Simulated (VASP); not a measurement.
A run of VASP 6.6.1 is set up as follows.

File INCAR:

```
  AGGAC = 0.0
  ALGO = Normal
  EDIFF = 1E-6
  ENCUT = 520
  GGA = MK
  ISIF = 2
  ISMEAR = -1
  ISPIN = 2
  LASPH = T
  LCHARG = T
  LELF = T
  LMAXMIX = 4
  LORBIT = 11
  LREAL = F
  LUSE_VDW = T
  LVACPOTAV = T
  LVHAR = T
  LWAVE = F
  MAGMOM = 1 1 1 1 1 0 0
  NBANDS = 42
  NELM = 150
  PARAM1 = 0.1234
  PARAM2 = 0.711357
  PREC = Accurate
  SIGMA = 0.05
  ZAB_VDW = -1.8867
```

Contents of KPOINTS:

```
k-points
0
Gamma
  12 12 1
```

Contents of POSCAR:

```
Ni5C2
1.0
    2.4920000000      0.0000000000      0.0000000000
   -1.2460000000      2.1581353062      0.0000000000
    0.0000000000      0.0000000000     24.3360000000
Ni C
5 2
Direct
    0.0000000000      0.0000000000      0.2670940171
    0.3333333333      0.6666666667      0.3506738988
    0.6666666667      0.3333333333      0.4342537804
    0.0000000000      0.0000000000      0.5178336621
    0.3333333333      0.6666666667      0.6014135437
    0.3333333333      0.6666666667      0.7329059829
    0.6666666667      0.3333333333      0.7329059829
```

Potentials or basis: VASP PAW PBE potentials, release 64 (Ni, C).

Run with:

```bash
$ cat potpaw_PBE.64/Ni/POTCAR potpaw_PBE.64/C/POTCAR > POTCAR
$ mpirun -np 1 vasp_std > vasp.out
```

What does it give for the net moment?

3.31 μB per cell.

Estimate the largest force.

0.304 eV/Å.

Forces on the atoms (eV/Å):
```
Ni   0.000  0.000  0.304
Ni   0.000  0.000 -0.109
Ni   0.000  0.000  0.006
Ni   0.000  0.000  0.102
Ni   0.000  0.000 -0.278
C    0.000  0.000 -0.038
C    0.000  0.000  0.012
```

Caveat: the PAW data sets were made with another functional, which shifts forces and pressure a little.

The rev-vdW-DF2 single point behind this (7 atoms in its input) took 11 min on one MPI rank of Intel Xeon 6975P-C (Granite Rapids). The host was shared with other jobs.
